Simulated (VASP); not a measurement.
# Ta4O (P4/mmm) in VASP: a series of runs

Runs on Ta4O. Level: PBEsol. Tasks: single point.

All numbers are computed with VASP 6.6.1; they aren't measurements. Logs are shortened: lines on timing, memory, paths and dates and some standing lists are left out, and cuts for length are marked.

## 1. The cell of the first run

Symmetry: P4/mmm, No. 123, tetragonal system. Conventional cell: a = 3.257 Å, b = 3.257 Å, c = 7.409 Å, α = 90.00°, β = 90.00°, γ = 90.00°. Ta (site symmetry 4/mmm) has 4 O at 2.30 Å and 12 Ta at 3.12 to 3.26 Å within 3.3 Å. Ta (site symmetry 4mm) has 1 O at 2.10 Å and 4 Ta at 2.81 Å within 2.9 Å. Within 3.8 Å of Ta (site symmetry 4/mmm) lie 14 Ta at 2.81 to 3.70 Å. Within 2.8 Å of O (site symmetry 4/mmm) lie 6 Ta at 2.10 to 2.30 Å.

## 2. Single point, PBEsol

INCAR reads:

```
SYSTEM = Ta4O
  ALGO = Normal
  EDIFF = 1E-6
  ENCUT = 520
  GGA = PS
  ISIF = 2
  ISMEAR = 0
  LASPH = .True.
  LCHARG = .True.
  LELF = .True.
  LREAL = .False.
  LVHAR = .True.
  LWAVE = .False.
  NBANDS = 33
  NELM = 60
  PREC = Accurate
  SIGMA = 0.1
```

KPOINTS reads:

```
k-points
0
Gamma
  10 10 6
  0 0 0
```

POSCAR reads:

```
Ta4O
1.0
    3.2574970000      0.0000000000      0.0000000000
    0.0000000000      3.2574970000      0.0000000000
    0.0000000000      0.0000000000      7.4093410000
Ta O
4 1
Direct
    0.0000000000      0.0000000000      0.5000000000
    0.5000000000      0.5000000000      0.7831580000
    0.5000000000      0.5000000000      0.2168420000
    0.0000000000      0.0000000000      0.0000000000
    0.5000000000      0.5000000000      0.5000000000
```

Potentials or basis: VASP PAW PBE potentials, release 64 (Ta_pv, O).

On the command line:

```sh
cat potpaw_PBE.64/Ta_pv/POTCAR potpaw_PBE.64/O/POTCAR > POTCAR
mpirun -np 1 vasp_std > vasp.out
```

OUTCAR:

```text
SYSTEM = Ta4O
   EDIFF = 1E-6
   ENCUT = 520
   GGA = PS
   ISIF = 2
   ISMEAR = 0
   LASPH = .True.
   LREAL = .False.
   NELM = 60
   PREC = Accurate

 ion  position               nearest neighbor table
   1  0.000  0.000  0.500-   5 2.30   5 2.30   5 2.30   5 2.30   3 3.12   3 3.12   2 3.12   3 3.12
                             2 3.12   2 3.12   3 3.12   2 3.12
   2  0.500  0.500  0.783-   5 2.10   4 2.81   4 2.81   4 2.81   4 2.81   1 3.12   1 3.12   1 3.12
                             1 3.12   3 3.21
   3  0.500  0.500  0.217-   5 2.10   4 2.81   4 2.81   4 2.81   4 2.81   1 3.12   1 3.12   1 3.12
                             1 3.12   2 3.21
   4  0.000  0.000  0.000-   2 2.81   3 2.81   2 2.81   3 2.81   2 2.81   3 2.81   2 2.81   3 2.81

   5  0.500  0.500  0.500-   2 2.10   3 2.10   1 2.30   1 2.30   1 2.30   1 2.30

  LATTYP: Found a simple tetragonal cell.
 ALAT       =     3.2574970000
 C/A-ratio  =     2.2745503680

  Lattice vectors:

 A1 = (   3.2574970000,   0.0000000000,   0.0000000000)
 A2 = (   0.0000000000,   3.2574970000,   0.0000000000)
 A3 = (   0.0000000000,   0.0000000000,   7.4093410000)

Analysis of symmetry for initial positions (statically):
=====================================================================
 Subroutine PRICEL returns:
 Original cell was already a primitive cell.

 Routine SETGRP: Setting up the symmetry group for a
 simple tetragonal supercell.

 Subroutine GETGRP returns: Found 16 space group operations
 (whereof 16 operations were pure point group operations)
 out of a pool of 16 trial point group operations.

The static configuration has the point symmetry D_4h.

Analysis of symmetry for dynamics (positions and initial velocities):
=====================================================================
 Subroutine PRICEL returns:
 Original cell was already a primitive cell.

 Routine SETGRP: Setting up the symmetry group for a
 simple tetragonal supercell.

 Subroutine GETGRP returns: Found 16 space group operations
 (whereof 16 operations were pure point group operations)
 out of a pool of 16 trial point group operations.

The dynamic configuration has the point symmetry D_4h.

 Subroutine INISYM returns: Found 16 space group operations
 (whereof 16 operations are pure point group operations),
 and found     1 'primitive' translations

[... 100 lines left out ...]
   EDIFF  = 0.1E-05   stopping-criterion for ELM
   LREAL  =      F    real-space projection
   EDIFFG = 0.1E-04   stopping-criterion for IOM
   NSW    =      0    number of steps for IOM
   IBRION =     -1    ionic relax: 0-MD 1-quasi-New 2-CG
   NFREE  =      0    steps in history (QN), initial steepest desc. (CG)
   ISIF   =      2    stress and relaxation
   ISYM   =      2    0-nonsym 1-usesym 2-fastsym
   POTIM  = 0.5000    time-step for ionic-motion
   TEBEG  =    0.0;   TEEND  =   0.0 temperature during run
   PSTRESS=    0.0 pullay stress
   NELECT =      50.0000    total number of electrons
   NUPDOWN=      -1.0000    fix difference up-down
   EMIN   =  10.00;   EMAX   =-10.00  energy-range for DOS
   EFERMI =   0.00;   METHOD = LEGACY
   ISMEAR =     0;   SIGMA  =   0.10  broadening in eV -4-tet -1-fermi 0-gaus
   EFERMI_NEDOS =   21; number of points for ismear=-14 and -15
   IALGO  =     38    algorithm
   IMIX   =      4    mixing-type and parameters
     AMIX     =   0.40;   BMIX     =  1.00
     AMIX_MAG =   1.60;   BMIX_MAG =  1.00
  volume/ion in A,a.u.               =      15.72       106.11
  Fermi-wavevector in a.u.,A,eV,Ry     =   1.407826  2.660405 26.966391  1.981974
  Thomas-Fermi vector in A             =   2.530046
   LORBIT       =      0    0 simple, 1 ext, 2 COOP (PROOUT), +10 PAW based schemes
   GGA     = PS    functional components
   LHFCALC =     F    Hartree Fock is set to
   AEXX    =    0.0000 exact exchange contribution
   IVDW    =     0    specifies the selected vdW correction
   LEPSILON=     F    determine dielectric tensor
   LRPA    =     F    only Hartree local field effects (RPA)
 non-spin polarized calculation
 Gauss-broadening in eV      SIGMA  =   0.10
  energy-cutoff  :      520.00
  volume of cell :       78.62
 maximum number of plane-waves:      2144
   NGX = 13   NGY = 13   NGZ = 27

 number of electron      50.0000004 magnetization

 Free energy of the ion-electron system (eV)
  ---------------------------------------------------
  ext. energy  EPLUGINS =         0.00000000
  ---------------------------------------------------
  free energy    TOTEN  =       -58.50427174 eV

  energy without entropy =      -58.49450888  energy(sigma->0) =      -58.49939031

 E-fermi :   6.2671     XC(G=0): -12.7295

 val. band max:        6.2549274723   @ k =   0.2000   0.0000   0.5000
 cond. band min:       6.2778626646   @ k =   0.0000   0.0000   0.3333
 fundamental gap:      0.0229351923
 Fermi energy:         6.2671452474

 k-point     1 :       0.0000    0.0000    0.0000
  band No.  band energies     occupation
      1     -29.3015      2.00000
      2     -29.3015      2.00000
      3     -28.9175      2.00000
      4     -28.3463      2.00000
      5     -28.2210      2.00000
      6     -28.0055      2.00000
[... 853 lines left out ...]
     32       8.8948      0.00000
     33       8.9036      0.00000

 [... further k-points ...]

------------------------ aborting loop because EDIFF is reached ----------------------------------------

  FORCE on cell =-STRESS in cart. coord.  units (eV):
  Direction    XX          YY          ZZ          XY          YZ          ZX
  --------------------------------------------------------------------------------------
  -------------------------------------------------------------------------------------
  Total       -3.7705176     -3.7705176     -4.0117674      0.0000000     -0.0000000      0.0000000
  in kB      -76.8358534    -76.8358534    -81.7520592      0.0000000     -0.0000000      0.0000000
  external PRESSURE =     -78.4745887 kB  Pullay stress =       0.0000000 kB

 VOLUME and BASIS-vectors are now :
 -----------------------------------------------------------------------------
  energy-cutoff  :      520.00
  volume of cell :       78.62
      direct lattice vectors                 reciprocal lattice vectors
     3.257497000  0.000000000  0.000000000     0.306984166  0.000000000  0.000000000
     0.000000000  3.257497000  0.000000000     0.000000000  0.306984166  0.000000000
     0.000000000  0.000000000  7.409341000     0.000000000  0.000000000  0.134964769

 POSITION                                       TOTAL-FORCE (eV/Angst)
 -----------------------------------------------------------------------------------
      0.00000      0.00000      3.70467        -0.000000     -0.000000      0.000000
      1.62875      1.62875      5.80268         0.000000     -0.000000     -0.061744
      1.62875      1.62875      1.60666        -0.000000      0.000000      0.061744
      0.00000      0.00000      0.00000        -0.000000     -0.000000      0.000000
      1.62875      1.62875      3.70467        -0.000000     -0.000000      0.000000
 -----------------------------------------------------------------------------------
    total drift:                                0.000000     -0.000000      0.000000

  FREE ENERGIE OF THE ION-ELECTRON SYSTEM (eV)
  ---------------------------------------------------
  free  energy   TOTEN  =       -58.5042717390 eV

  energy  without entropy=      -58.4945088790  energy(sigma->0) =      -58.49939031
```

OSZICAR:

```text
N       E                     dE             d eps       ncg     rms          rms(c)
DAV:   1     0.489880590542E+03    0.48988E+03   -0.27684E+04  5552   0.158E+03
DAV:   2    -0.370095764783E+02   -0.52689E+03   -0.51098E+03  6210   0.466E+02
DAV:   3    -0.625529748552E+02   -0.25543E+02   -0.24887E+02  7084   0.944E+01
DAV:   4    -0.630570949130E+02   -0.50412E+00   -0.50005E+00  6814   0.128E+01
DAV:   5    -0.630702091399E+02   -0.13114E-01   -0.13093E-01  7178   0.161E+00    0.306E+01
DAV:   6    -0.602382982753E+02    0.28319E+01   -0.27561E+01  7229   0.350E+01    0.151E+01
DAV:   7    -0.595431474851E+02    0.69515E+00   -0.17787E+01  7584   0.175E+01    0.106E+01
DAV:   8    -0.585338649807E+02    0.10093E+01   -0.39325E+00  7162   0.115E+01    0.251E+00
DAV:   9    -0.585060229344E+02    0.27842E-01   -0.36343E-01  6938   0.366E+00    0.701E-01
DAV:  10    -0.585049593614E+02    0.10636E-02   -0.27889E-02  6786   0.102E+00    0.390E-01
DAV:  11    -0.585044387586E+02    0.52060E-03   -0.48542E-03  7543   0.495E-01    0.847E-02
DAV:  12    -0.585043029479E+02    0.13581E-03   -0.14741E-03  7186   0.266E-01    0.560E-02
DAV:  13    -0.585042817299E+02    0.21218E-04   -0.14386E-04  7646   0.738E-02    0.270E-02
DAV:  14    -0.585042718744E+02    0.98555E-05   -0.61042E-05  7442   0.485E-02    0.515E-03
DAV:  15    -0.585042717390E+02    0.13542E-06   -0.38988E-06  6118   0.118E-02
   1 F= -.58504272E+02 E0= -.58499390E+02  d E =-.976286E-02
```

Wall time 77 s (1 thread of AMD EPYC 9R45 (Zen 5), shared host); peak memory 0.26 GiB.

What came out:

```
Free energy            : -58.5043 eV
Pressure               : -7.8 GPa
Largest force          : 0.062 eV/Å
Band gap on the k mesh : zero (bands 25 and 26 overlap by 0.90 eV)
```

Forces on the atoms (eV/Å):
```
Ta   0.000  0.000  0.000
Ta   0.000  0.000 -0.062
Ta   0.000  0.000  0.062
Ta   0.000  0.000  0.000
O    0.000  0.000  0.000
```

Levels at points of the mesh, in eV from the Fermi level:
```csv
k point,band 22,band 23,band 24,band 25,band 26,band 27,band 28,band 29
"(0.00, 0.00, 0.00)",-1.57,-0.48,-0.48,-0.28,0.45,1.02,1.02,1.25
"(0.50, 0.00, 0.00)",-1.12,-0.94,-0.68,0.19,0.88,0.89,1.31,1.70
"(0.50, 0.50, 0.00)",-1.51,-1.51,-0.67,-0.67,1.58,2.35,2.75,2.75
"(0.00, 0.00, 0.50)",-0.58,-0.55,-0.55,0.08,0.67,0.67,0.71,1.05
"(0.50, 0.00, 0.50)",-1.19,-1.02,-0.65,-0.45,0.99,1.29,1.54,1.81
"(0.50, 0.50, 0.50)",-1.71,-1.71,0.02,0.02,1.57,1.90,1.90,2.85
```

Caveat: the cell stands under tension; the PAW data sets were made with another functional, which shifts forces and pressure a little; spin-orbit coupling is left out, which moves the levels of the heavy elements.

## 3. Single point, PBEsol

INCAR reads:

```
  PREC = Accurate
  ENCUT = 520
  EDIFF = 1E-6
  ISMEAR = 0
  SIGMA = 0.1
  LREAL = F
  LASPH = T
  NELM = 60
  ALGO = Normal
  ISIF = 2
  LWAVE = F
  LCHARG = F
  GGA = PS
  NBANDS = 33
```

KPOINTS reads:

```
regular mesh
0
Gamma
  12 12 6
```

POSCAR is that of step 2.

Potentials or basis: VASP PAW PBE potentials, release 64 (Ta_pv, O).

On the command line:

```sh
cat potpaw_PBE.64/Ta_pv/POTCAR potpaw_PBE.64/O/POTCAR > POTCAR
mpirun -np 1 vasp_std > vasp.out
```

Run time: 98 s. Hardware: 1 thread of AMD EPYC 9R45 (Zen 5), shared host; peak memory 0.31 GiB.

Results (log left out):

```
Free energy            : -58.4993 eV
Pressure               : -7.9 GPa
Largest force          : 0.059 eV/Å
Band gap on the k mesh : zero (bands 25 and 26 overlap by 0.98 eV)
```

Forces on the atoms (eV/Å):
```
Ta   0.000  0.000  0.000
Ta   0.000  0.000 -0.059
Ta   0.000  0.000  0.059
Ta   0.000  0.000  0.000
O    0.000  0.000  0.000
```

Stress tensor (GPa, compression positive):
```
-7.73  0.00  0.00
 0.00 -7.73  0.00
 0.00  0.00 -8.20
```

Levels at points of the mesh, in eV from the Fermi level:
| k point | band 23 | band 24 | band 25 | band 26 | band 27 | band 28 |
| --- | --- | --- | --- | --- | --- | --- |
| (0.00, 0.00, 0.00) | -0.45 | -0.45 | -0.23 | 0.49 | 1.05 | 1.05 |
| (0.50, 0.00, 0.00) | -0.92 | -0.66 | 0.23 | 0.92 | 0.94 | 1.34 |
| (0.50, 0.50, 0.00) | -1.48 | -0.65 | -0.65 | 1.63 | 2.38 | 2.78 |
| (0.00, 0.00, 0.50) | -0.52 | -0.52 | 0.13 | 0.69 | 0.69 | 0.77 |
| (0.50, 0.00, 0.50) | -1.00 | -0.62 | -0.41 | 1.04 | 1.31 | 1.56 |
| (0.50, 0.50, 0.50) | -1.68 | 0.05 | 0.05 | 1.63 | 1.94 | 1.94 |

Caveat: the cell stands under tension; the PAW data sets were made with another functional, which shifts forces and pressure a little; spin-orbit coupling is left out, which moves the levels of the heavy elements.

The gap in the log of VASP goes by the Fermi energy; the results here count the filled bands.